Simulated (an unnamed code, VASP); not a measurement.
**Two plane-wave programs on SnGeC**

```
CELL_PARAMETERS angstrom
4.33841 0.00000 0.00000
-2.16920 3.75717 0.00000
0.00000 0.00000 17.77709
ATOMIC_POSITIONS crystal
Ge 0.33333 0.66667 0.26872
Sn 0.66667 0.33333 0.22501
C 0.88889 0.11111 0.43804
```

Alike in both runs: task single point; functional PBE; dispersion D3(BJ); k mesh 6 × 6 × 1; occupations gaussian, width 0.05 eV; collinear spin.

```csv
,VASP,unnamed code
version,VASP 6.6.1,unnamed code
potentials or method,"VASP PAW PBE potentials, release 64 (Ge_d, Sn_d, C)","scalar-relativistic, plane waves, PAW"
plane-wave cutoff (eV),520,420
valence electrons in the cell,32,32
```

```csv
,VASP,unnamed code,unnamed code less VASP
gap on the k mesh at the Fermi level (eV),none,none,-
rms of the force components (eV/Å),0.195,0.194,-0.0006
net moment per atom (μB),0.67,0.67,0.000
size of the moment on the site where the two differ most (μB),0.98,1.87,+0.891
"work function, face that differs most (eV)",6.12,6.12,+0.003
```

Site moments also hang on the region over which each program counts them. Atom by atom the forces differ by 0.001 eV/Å (rms over components). A gap of «none» marks a metal or a gap that the smearing closes.

Cost of the runs:

- unnamed code: 36 s of wall time on 1 thread of an Arm Neoverse V1, started by `dft run input.yaml --threads 1 --pin off --max-ram 3072MiB --backend cpu --events-out ev --progress --plain --runs-dir out`.

Each run was timed once on a shared host, so it is rough. A time includes anything else that the run computed. The unnamed code was a development build. These times show the scale of the cost.
